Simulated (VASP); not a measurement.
Runs of VASP 6.6.1 on BaTiO3. The structure is that of space group Pm-3m (No. 221), or close to it. The cells are those of the table. 

```tsv
task	potentials or basis	cell	cutoff (eV)	gap on the mesh (eV)	pressure (GPa)
electric field gradients	VASP PAW PBE potentials, release 64 (Ba_sv, Ti_sv, O)	a = 4.000, b = 4.000, c = 4.018 Å, angles 89.4°, 5 atoms	520	1.77	3.5
single point	VASP PAW PBE potentials, release 64 (Ba_sv, Ti_sv, O)	a = 4.000, b = 4.000, c = 4.018 Å, angles 89.4°, 5 atoms	520	1.77	3.5
single point	VASP PAW PBE potentials, release 64 (Ba_sv, Ti_sv, O)	a = 4.001, b = 4.001, c = 4.019 Å, angles 88.3°, 5 atoms	520	1.70	(a)
single point	VASP PAW PBE potentials, release 64 (Ba_sv, Ti_sv, O)	a = 4.000, b = 4.000, c = 4.018 Å, angles 91.1°, 5 atoms	520	1.70	3.6
electric field gradients	VASP PAW PBE potentials, release 64 (Ba_sv, Ti_sv, O)	a = 4.000, b = 4.000, c = 4.018 Å, angles 91.1°, 5 atoms	520	1.70	3.6
electric field gradients	VASP PAW PBE potentials, release 64 (Ba_sv, Ti_sv, O_h)	a = 4.026, b = 4.026, c = 4.045 Å, 5 atoms	1000	1.76	0.2
```

Alike in all rows: level PBE; no spin polarisation; k mesh 7 × 7 × 7; smearing fermi-dirac 0.03 eV.

Question: Estimate the missing entries.

Answer: (a) 3.7.

Caveats: spin-orbit coupling is left out, which moves the levels of the heavy elements; the cell stands under pressure (at least some runs).

A k mesh can miss the band edges, and the runs leave out spin-orbit coupling on Ba.

Run times: 6 timed runs behind this (inputs of 5 atoms) took 3.5 to 5.5 min of wall time each (median 4.7 min), on one MPI rank of Intel Xeon Platinum 8488C (Sapphire Rapids) or virtual AMD Turin. Launch command: `mpirun -np 1 vasp_std > vasp.out`. The hosts were shared with other jobs.
